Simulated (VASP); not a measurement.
AgI, 2 atoms in the cell. The structure is cubic, space group F-43m (No. 216). The conventional cell has a = 6.341 Å, b = 6.341 Å, c = 6.341 Å, α = 90.00°, β = 90.00°, γ = 90.00°. I (site symmetry -43m) has 4 Ag at 2.75 Å within 3.6 Å. Ag (site symmetry -43m) has 4 I at 2.75 Å within 3.6 Å. 

* Program: VASP 6.6.1
* Task: single point
* Functional: LDA
* Potentials or basis: VASP PAW LDA potentials, release 64 (I, Ag)
* Cutoff: 500 eV
* k mesh: 7 × 7 × 7
* Occupations: fermi-dirac, width 0.05 eV
* Spin: no spin polarisation
* Dipole correction: no
* Further INCAR settings: ALGO = Normal; EDIFF = 1e-06; NBANDS = 16

Potentials or basis: VASP PAW LDA potentials, release 64 (I, Ag).

Launch:

```console
$ cat potpaw_LDA.64/I/POTCAR potpaw_LDA.64/Ag/POTCAR > POTCAR
$ mpirun -np 1 vasp_std > vasp.out
```

Hardware: 1 thread of Intel Xeon 8259CL, on a shared host.

Question: Estimate the wall time of this run.

Answer: Run time: 27 s on 1 thread of Intel Xeon 8259CL (shared host), peak memory 0.18 GiB. Counts: scf iterations 12, k points 20.
